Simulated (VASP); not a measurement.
Write the native input for VASP 6.6.1 that does the following.

```
Task                   : single point
Functional             : PBEsol
Potentials or basis    : VASP PAW PBE potentials, release 64 (Cm, Sb_d_GW)
Cutoff                 : 500 eV
k mesh                 : 4 × 4 × 4
Occupations            : gaussian, width 0.05 eV
Spin                   : collinear spin
Starting moments       : [7.0, 7.0, 0.0, 0.0] μB
Dipole correction      : no
Further INCAR settings : ALGO = Normal; EDIFF = 1e-06; NBANDS = 45
```

The structure of CmSb lies in POSCAR:

```
CmSb
1.0
    2.2372850144     -5.9121056555      0.0000000000
    2.2372850144      5.9121056555      0.0000000000
    0.0000000000      0.0000000000      4.4090635976
Cm Sb
2 2
Direct
    0.8547500000      0.1452500000      0.2500000000
    0.1452500000      0.8547500000      0.7500000000
    0.5640000000      0.4360000000      0.2500000000
    0.4360000000      0.5640000000      0.7500000000
```

These files were run (other wordings do the same):

INCAR

```
PREC = Accurate
ENCUT = 500
EDIFF = 1E-6
ISMEAR = 0
SIGMA = 0.05
LREAL = F
LASPH = T
NELM = 200
ALGO = Normal
ISIF = 2
LWAVE = F
LCHARG = T
ISPIN = 2
MAGMOM = 7 7 0 0
LORBIT = 11
LMAXMIX = 6
GGA = PS
LELF = T
LVHAR = T
NBANDS = 45
GGA_COMPAT = F
```

KPOINTS

```
regular mesh
0
Gamma
  4 4 4
```

Potentials or basis: VASP PAW PBE potentials, release 64 (Cm, Sb_d_GW).

Launch:

```console
$ cat potpaw_PBE.64/Cm/POTCAR potpaw_PBE.64/Sb_d_GW/POTCAR > POTCAR
$ mpirun -np 1 vasp_std > vasp.out
```

Results of the run:

```json
{
  "Pressure": "-1.1 GPa",
  "Largest force": "3.629 eV/Å",
  "Net moment": "14.13 μB per cell",
  "Site moments": "Cm +6.73; Sb -0.09 μB",
  "Valence electrons inside the program's atomic spheres": "Cm 16.09; Sb 12.90"
}
```

Caveat: the k points lie up to 0.38 Å⁻¹ apart; the magnetic or orbital state may not be the lowest; the PAW data sets were made with another functional, which shifts forces and pressure a little.

It took 13 min on 1 thread of AMD EPYC 7R13 Processor (Zen 3), on a shared host, peak memory 0.43 GiB.
